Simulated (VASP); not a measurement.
Here is a VASP 6.6.1 calculation.

INCAR

```
  PREC = Accurate
  ENCUT = 520
  EDIFF = 1E-6
  ISMEAR = -1
  SIGMA = 0.05
  LREAL = Auto
  LASPH = True
  NELM = 100
  ALGO = Normal
  ISIF = 2
  LWAVE = False
  LCHARG = False
  GGA = PE
  IBRION = 2
  NSW = 45
  EDIFFG = -0.08
  LUSENCCL = False
```

The input KPOINTS:

```
regular mesh
0
Gamma
  2 2 1
```

POSCAR

```
Si13O24
1.0
   -2.3125000000      4.0053670000      5.2160000000
    4.6250000000      0.0000000000      5.2160000000
    4.6250000000      8.0107350000      0.0000000000
Si O
13 24
Direct
    0.9422667000      0.3910667000      0.0288667000
    0.5577333000      0.1089333000      0.9455333000
    0.0000000000      0.0000000000      0.2756000000
    0.9422667000      0.3910667000      0.5288667000
    0.5577333000      0.1089333000      0.4455333000
    0.0000000000      0.0000000000      0.7756000000
    0.4422667000      0.8910667000      0.2788667000
    0.0577333000      0.6089333000      0.1955333000
    0.5000000000      0.5000000000      0.5256000000
    0.4422667000      0.8910667000      0.7788667000
    0.0577333000      0.6089333000      0.6955333000
    0.5000000000      0.5000000000      0.0256000000
    0.2436378000      0.5823756000      0.8778515000
    0.0740000000      0.1666000000      0.1156000000
    0.9858667000      0.5880667000      0.0533667000
    0.3010333000      0.6062333000      0.1505833000
    0.4260000000      0.3334000000      0.9859000000
    0.5141333000      0.9119333000      0.0903333000
    0.1989667000      0.8937667000      0.3542167000
    0.0740000000      0.1666000000      0.6156000000
    0.9858667000      0.5880667000      0.5533667000
    0.3010333000      0.6062333000      0.6505833000
    0.4260000000      0.3334000000      0.4859000000
    0.5141333000      0.9119333000      0.5903333000
    0.1989667000      0.8937667000      0.8542167000
    0.5740000000      0.6666000000      0.3656000000
    0.4858667000      0.0880667000      0.3033667000
    0.8010333000      0.1062333000      0.4005833000
    0.9260000000      0.8334000000      0.2359000000
    0.0141333000      0.4119333000      0.3403333000
    0.6989667000      0.3937667000      0.6042167000
    0.5740000000      0.6666000000      0.8656000000
    0.4858667000      0.0880667000      0.8033667000
    0.8010333000      0.1062333000      0.9005833000
    0.9260000000      0.8334000000      0.7359000000
    0.0141333000      0.4119333000      0.8403333000
    0.6989667000      0.3937667000      0.1042167000
```

Potentials or basis: VASP PAW PBE potentials, release 64 (Si, O).

Launch:

```console
$ cat potpaw_PBE.64/Si/POTCAR potpaw_PBE.64/O/POTCAR > POTCAR
$ mpirun -np 1 vasp_std > vasp.out
```

What does it give for the band gap on the k mesh?

2.89 eV.

Estimate the energy gained by relaxing.

139.0 meV/atom.

Stress tensor (GPa, compression positive):
```
17.62  0.17  0.32
 0.17 17.05 -3.32
 0.32 -3.32 19.50
```

Caveat: the k points lie up to 0.74 Å⁻¹ apart.

The PBE relaxation behind this (37 atoms in its input) took 31 min on one NVIDIA H100 GPU, with one MPI rank of AMD EPYC 7R13 (Zen 3). The host and GPU were shared, so the time is rough.
